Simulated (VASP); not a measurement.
Wanted: the native input for a VASP 6.6.1 run.

```yaml
Task: single point
Functional: PBE
Potentials_or_basis: VASP PAW PBE potentials, release 64 (Gd, N)
Cutoff: 600 eV
k_mesh: 3 × 2 × 4
Occupations: gaussian, width 0.05 eV
Spin: collinear spin, antiferromagnetic start
Starting_moments: "[7.0, 7.0, -7.0, -7.0, 0.0, 0.0, 0.0, 0.0] μB"
Hubbard_terms: Gd f U = 6.0 eV
Dipole_correction: no
Further_INCAR_settings: ALGO = Normal; EDIFF = 1e-06; NBANDS = 60
```

The structure of GdN lies in POSCAR:

```
GdN
1.0
    4.3247826489      0.0000000000      0.0000000000
    0.0000000000      8.6495652978      0.0000000000
    0.0000000000      0.0000000000      3.5938191369
Gd N
4 4
Direct
    0.5000000000      1.0000000000      0.2439616392
    0.0000000000      0.2500000000      0.7560383608
    0.5000000000      0.5000000000      0.2439616392
    0.0000000000      0.7500000000      0.7560383608
    1.0000000000      0.0000000000      0.0000000000
    0.5000000000      0.2500000000      0.0000000000
    1.0000000000      0.5000000000      0.0000000000
    0.5000000000      0.7500000000      0.0000000000
```

The input as run:

INCAR

```
ALGO = Normal
EDIFF = 1E-6
ENCUT = 600
GGA = PE
GGA_COMPAT = False
ISIF = 2
ISMEAR = 0
ISPIN = 2
LASPH = True
LCHARG = True
LDAU = True
LDAUJ = 0 0
LDAUL = 3 -1
LDAUPRINT = 1
LDAUTYPE = 2
LDAUU = 6 0
LELF = True
LMAXMIX = 6
LORBIT = 11
LREAL = False
LVHAR = True
LWAVE = False
MAGMOM = 7 7 -7 -7 0 0 0 0
NBANDS = 60
NELM = 200
PREC = Accurate
SIGMA = 0.05
```

KPOINTS

```
k-points
0
Gamma
  3 2 4
```

Potentials or basis: VASP PAW PBE potentials, release 64 (Gd, N).

The run is started by

```console
$ cat potpaw_PBE.64/Gd/POTCAR potpaw_PBE.64/N/POTCAR > POTCAR
$ mpirun -np 1 vasp_std > vasp.out
```

It gave:

```
Pressure                                              : 0.3 GPa
Largest force                                         : 0.060 eV/Å
Band gap on the k mesh                                : 0.67 eV
Net moment                                            : 0.00 μB per cell
Site moments                                          : Gd +6.86, -6.86 (each value once); N -0.04, +0.04 (each value once) μB
Valence electrons inside the program's atomic spheres : Gd 15.27; N 3.64
```

Caveat: the k points lie up to 0.48 Å⁻¹ apart; the antiferromagnetic order is the one typed at the start, and another may lie lower; spin-orbit coupling is left out, which moves the levels of the heavy elements.

Wall time 14 min on 1 thread of Intel Xeon 8259CL, on a shared host, peak memory 0.45 GiB.
